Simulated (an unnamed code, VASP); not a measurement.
**La3In: VASP beside the unnamed code**

```
La In
1.0
     5.08540    0.05085    0.05085
     0.05085    5.08540    0.05085
     0.05085    0.05085    5.08540
La In
3 1
Direct
  0.00000 0.50000 0.50000
  0.50000 0.00000 0.50000
  0.50000 0.50000 0.00000
  0.00000 0.00000 0.00000
```

Change from the starting cell: equal xy, yz and zx shear strains of +2 %, crystal datasets.

Alike in both runs: task electric field gradients; functional PBEsol; k mesh 7 × 7 × 7; occupations fermi-dirac, width 0.05 eV; no spin polarisation.

|  | VASP | unnamed code |
| --- | --- | --- |
| version | VASP 6.6.1 | unnamed code |
| potentials or method | VASP PAW PBE potentials, release 64 (La, In_d), cutoff 520 eV | all-electron PAW with datasets made for the crystal, scalar-relativistic |

```tsv
	VASP	unnamed code	unnamed code less VASP
pressure (GPa)	-2.6	-2.6	+0.03
traceless stress, the component that is largest in VASP (GPa)	-0.43	-0.43	+0.001
size of Vzz on the site where it differs most (V/Å²)	132.9	128.3	-4.57
```

VASP's potentials were made for PBE, not for PBEsol. The unnamed code ran all-electron here, and VASP with PAW potentials.

Spin-orbit coupling is off throughout.

Run times:

|  | VASP | unnamed code |
| --- | --- | --- |
| wall time | not given | 19 s |
| run on | 1 core | 1 thread |
| processor | Intel Xeon Platinum 8488C (Sapphire Rapids) | AMD EPYC 9R45 (Zen 5) |
| launch command | `mpirun -np 1 vasp_std > vasp.out` | `dft run input.yaml --threads 1 --pin off --max-ram 4096MiB --backend cpu --events-out ev --progress --plain --runs-dir out` |

Each run was timed once on a host shared with other jobs, which can slow it. A time includes anything else that the run computed. The unnamed code was a development build.
